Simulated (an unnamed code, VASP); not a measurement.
# Ti2AlC in VASP and in the unnamed code

```
CELL_PARAMETERS angstrom
3.01301 0.00000 0.00000
-1.50650 2.60934 0.00000
0.00000 0.00000 13.52335
ATOMIC_POSITIONS crystal
Ti 0.33333 0.66667 0.08371
Ti 0.66667 0.33333 0.58371
Ti 0.66667 0.33333 0.91629
Ti 0.33333 0.66667 0.41629
Al 0.33333 0.66667 0.75000
Al 0.66667 0.33333 0.25000
C 0.00000 0.00000 0.00000
C 0.00000 0.00000 0.50000
```

Alike in both runs: functional LDA; k mesh 12 × 12 × 4; occupations fermi-dirac, width 0.15 eV; no spin polarisation.

The unnamed code relaxed the structure, and its values are those at the end. VASP's run is a single point on that final structure, the one shown.

```csv
,VASP,unnamed code
version,VASP 6.6.1,unnamed code
potentials or method,"VASP PAW LDA potentials, release 64 (Ti_sv, Al, C)","scalar-relativistic, plane waves, PAW"
plane-wave cutoff (eV),600,420
valence electrons in the cell,62,62
```

VASP gave:

```
gap on the k mesh at the Fermi level (eV) : none
pressure (GPa)                            : 0.3
rms of the force components (eV/Å)        : 0.019
```

Task: Estimate the unnamed code's values.

Result: gap on the k mesh at the Fermi level (eV): none; pressure (GPa): 0.0; rms of the force components (eV/Å): 0.000.

LDA's correlation is that of Perdew and Zunger in VASP and of Perdew and Wang (1992) in the unnamed code. A gap of «none» marks a metal or a gap that the smearing closes.

Run times:

|  | VASP | unnamed code |
| --- | --- | --- |
| wall time | not given | 36 s |
| run on | 1 core | 2 threads |
| processor | virtual AMD Turin | virtual AMD Turin (Zen 5) |
| launch command | `mpirun -np 1 vasp_std > vasp.out` | `dft run input.yaml --threads 2 --pin off --max-ram 6144MiB --backend cpu --events-out ev --progress --plain --runs-dir out` |

Each time is that of a single run on a shared host, so it is rough. The unnamed code's time covers its whole relaxation, of 5 steps. The unnamed code was a development build.
